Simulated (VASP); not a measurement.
Write the native input for VASP 6.6.1 that does the following.

```
Task                   : single point
Functional             : PBE
Potentials or basis    : VASP PAW PBE potentials, release 64 (Hf_pv, Sn_d, O)
Cutoff                 : 520 eV
k mesh                 : 8 × 8 × 6
Occupations            : gaussian, width 0.02 eV
Spin                   : no spin polarisation
Dipole correction      : no
Further INCAR settings : ALGO = Normal; EDIFF = 1e-06; NBANDS = 33
```

The structure of HfSnO4 lies in POSCAR:

```
HfSnO4
1.0
    3.5563096688      0.0004014604      0.0002629255
    0.0214699667      3.7459891774      0.0018371264
    0.2694170180      0.9989206882      5.4695471961
Hf Sn O
1 1 4
Direct
    0.5106494689      0.4349299168      0.4871191931
    0.9712316672      0.0661801491      0.0113694525
    0.5289761359      0.9850939712      0.3274204397
    0.0075306275      0.5168325595      0.1786149999
    0.9956246795      0.4730041895      0.6617341087
    0.4859874209      0.0239592140      0.8337418060
```

These files were run (other wordings do the same):

INCAR

```
SYSTEM = HfSnO4
ALGO = Normal ; EDIFF = 1E-6
ENCUT = 520 ; GGA = PE
ISIF = 2 ; ISMEAR = 0
LASPH = .True. ; LCHARG = .False.
LREAL = .False. ; LWAVE = .False.
NBANDS = 33 ; NELM = 80
PREC = Accurate ; SIGMA = 0.02
```

KPOINTS

```
k-points
0
Gamma
  8 8 6
  0 0 0
```

Potentials or basis: VASP PAW PBE potentials, release 64 (Hf_pv, Sn_d, O).

Run with:

```console
$ cat potpaw_PBE.64/Hf_pv/POTCAR potpaw_PBE.64/Sn_d/POTCAR potpaw_PBE.64/O/POTCAR > POTCAR
$ mpirun -np 1 vasp_std > vasp.out
```

It gave:

```yaml
Pressure: -1.1 GPa
Largest_force: 0.151 eV/Å
Band_gap_on_the_k_mesh: 2.00 eV (least direct gap 2.15 eV)
```

Caveat: spin-orbit coupling is left out, which moves the levels of the heavy elements.

Wall time 6.5 min on 1 thread of Intel(R) Xeon(R) Platinum 8375C CPU @ 2.90GHz (Ice Lake), with other jobs on the host, peak memory 0.51 GiB.
